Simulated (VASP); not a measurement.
Set up this calculation in VASP 6.6.1, as the native input.

| Item | Value |
| --- | --- |
| Task | single point |
| Functional | PBE |
| Potentials or basis | VASP PAW PBE potentials, release 64 (W_sv, C) |
| Cutoff | 600 eV |
| k mesh | 6 × 6 × 4 |
| Occupations | gaussian, width 0.1 eV |
| Spin | no spin polarisation |
| Dipole correction | no |
| Further INCAR settings | ALGO = Normal; EDIFF = 1e-06; NBANDS = 23 |

The structure of WC4 lies in POSCAR:

```
WC4
1.0
    3.4430995927      0.0000000000      0.0000000000
    0.0000000000      3.4430995927      0.0000000000
    0.0000000000      0.0000000000      5.0832437795
W C
1 4
Direct
    0.0000000000      0.0000000000      0.0070309500
    0.8000797388      0.5000000000      0.6905988600
    0.1999202612      0.5000000000      0.6905988600
    0.5000000000      0.8000797388      0.6905988600
    0.5000000000      0.1999202612      0.6905988600
```

The cell was generated, and may not be a known phase.

One way to write it, as run:

INCAR

```
ALGO     = Normal         # electronic algorithm
EDIFF    = 1E-6           # SCF threshold, eV
ENCUT    = 600            # plane-wave cutoff, eV
GGA      = PE             # functional
GGA_COMPAT= False        
ISIF     = 2              # what is computed and relaxed
ISMEAR   = 0              # smearing method
LASPH    = True           # aspherical terms in the spheres
LCHARG   = False          # write CHGCAR
LREAL    = False          # projectors in reciprocal space
LWAVE    = False          # write WAVECAR
NBANDS   = 23             # bands
NELM     = 120            # most SCF steps
PREC     = Accurate       # precision mode
SIGMA    = 0.1            # smearing width, eV
```

KPOINTS

```
k-points
0
Gamma
  6 6 4
```

Potentials or basis: VASP PAW PBE potentials, release 64 (W_sv, C).

Launch:

```console
$ cat potpaw_PBE.64/W_sv/POTCAR potpaw_PBE.64/C/POTCAR > POTCAR
$ mpirun -np 1 vasp_std > vasp.out
```

Results of the run:

The pressure is 0.3 GPa. The largest force is 0.072 eV/Å and the band gap on the k mesh is zero (bands 15 and 16 overlap by 0.93 eV).

Caveat: spin-orbit coupling is left out, which moves the levels of the heavy elements.

Wall time 30 s on 1 thread of Intel Xeon 8481C (shared host), peak memory 0.2 GiB.
